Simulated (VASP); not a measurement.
Wanted: the native input for a VASP 6.6.1 run.

```yaml
Task: single point
Functional: PBE
Potentials_or_basis: VASP PAW PBE potentials, release 64 (Fe, O)
Cutoff: 520 eV
k_mesh: 19 × 19 × 19
Occupations: fermi-dirac, width 0.0612256 eV
Spin: no spin polarisation
Dipole_correction: no
Further_INCAR_settings: ALGO = Normal; EDIFF = 1e-07; NBANDS = 18
```

The structure of Fe2O (antifluorite type) lies in POSCAR:

```
Fe2O
1.0
    0.0000000000      2.4817248902      2.4817248902
    2.4817248902      0.0000000000      2.4817248902
    2.4817248902      2.4817248902      0.0000000000
Fe O
2 1
Direct
    0.2500000000      0.2500000000      0.2500000000
    0.7500000000      0.7500000000      0.7500000000
    0.0000000000      0.0000000000      0.0000000000
```

These files were run (other wordings do the same):

INCAR

```
PREC = Accurate
ENCUT = 520
EDIFF = 1E-7
ISMEAR = -1
SIGMA = 0.06122561905347299
LREAL = False
LASPH = True
NELM = 60
ALGO = Normal
ISIF = 2
LWAVE = False
LCHARG = True
GGA = PE
LELF = True
LVHAR = True
NBANDS = 18
```

KPOINTS

```
Automatic mesh
0
Gamma
  19 19 19
```

Potentials or basis: VASP PAW PBE potentials, release 64 (Fe, O).

Run with:

```console
$ cat potpaw_PBE.64/Fe/POTCAR potpaw_PBE.64/O/POTCAR > POTCAR
$ mpirun -np 1 vasp_std > vasp.out
```

It gave:

```json
{
 "Pressure": "-7.0 GPa",
 "Band gap on the k mesh": "zero (bands 11 and 12 overlap by 1.00 eV)"
}
```

Caveat: the cell stands under tension; the run has no spin polarisation.

It took 2.8 min on 1 thread of Intel Xeon 8259CL (shared host), peak memory 0.25 GiB.
